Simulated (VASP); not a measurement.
Set up this calculation in VASP 6.6.1, as the native input.

| Quantity | Value |
| --- | --- |
| Task | relaxation of cell and atoms |
| Functional | BLYP |
| Dispersion | D3(BJ) |
| Potentials or basis | VASP PAW PBE potentials, release 64 (Mo_sv, S) |
| Cutoff | 600 eV |
| k mesh | 12 × 12 × 6 |
| Occupations | fermi-dirac, width 0.1 eV |
| Spin | no spin polarisation |
| Dipole correction | no |
| Further INCAR settings | ALGO = Normal; EDIFF = 1e-06; IBRION = 2; EDIFFG = -0.01; NSW = 100; ISIF = 3 |

The structure of MoS2 lies in POSCAR:

```
MoS2
1.0
    3.2274645600      0.0000000000      0.0000000000
   -1.6137322800      2.7950663000      0.0000000000
    0.0000000000      0.0000000000      6.3124734200
Mo S
1 2
Direct
    0.0000000000      0.0000000000      0.5000000000
    0.3333333283      0.6666666691      0.2553193198
    0.6666666717      0.3333333309      0.7446806802
```

The input as run:

INCAR

```
PREC     = Accurate       # precision mode
ENCUT    = 600            # plane-wave cutoff, eV
EDIFF    = 1E-6           # SCF threshold, eV
ISMEAR   = -1             # smearing method
SIGMA    = 0.1            # smearing width, eV
LREAL    = False          # projectors in reciprocal space
LASPH    = True           # aspherical terms in the spheres
NELM     = 60             # most SCF steps
ALGO     = Normal         # electronic algorithm
ISIF     = 3              # what is computed and relaxed
LWAVE    = False          # write WAVECAR
LCHARG   = False          # write CHGCAR
GGA      = B5             # functional
ALDAX    = 1.0          
AGGAX    = 1.0          
AGGAC    = 1.0          
ALDAC    = 0.0          
IVDW     = 12             # dispersion correction
VDW_S6   = 1.0          
VDW_S8   = 2.6996       
VDW_A1   = 0.4298       
VDW_A2   = 4.2359       
IBRION   = 2              # ionic algorithm
NSW      = 100            # ionic steps
EDIFFG   = -0.01          # ionic threshold
```

KPOINTS

```
regular mesh
0
Gamma
  12 12 6
```

Potentials or basis: VASP PAW PBE potentials, release 64 (Mo_sv, S).

Run with:

```console
$ cat potpaw_PBE.64/Mo_sv/POTCAR potpaw_PBE.64/S/POTCAR > POTCAR
$ mpirun -np 1 vasp_std > vasp.out
```

Results of the run:

The relaxed volume is 16.98 Å³/atom, the relaxed cell is a = 3.236 Å, b = 3.236 Å, c = 5.618 Å, α = 90.00°, β = 90.00°, γ = 120.00° and the space group after relaxing (to 0.1 Å) is P-3m1 (No. 164). The energy gained by relaxing is 48.9 meV/atom and the ionic steps are 14. The pressure after relaxing is 0.0 GPa, the band gap on the k mesh is zero (bands 13 and 14 overlap by 1.29 eV) and the dispersion energy per atom is -0.991 eV.

Caveat: the PAW data sets were made with another functional, which shifts forces and pressure a little.

Wall time 15 min on 1 thread of Intel(R) Xeon(R) Platinum 8375C CPU @ 2.90GHz (Ice Lake), on a shared host, peak memory 0.29 GiB.
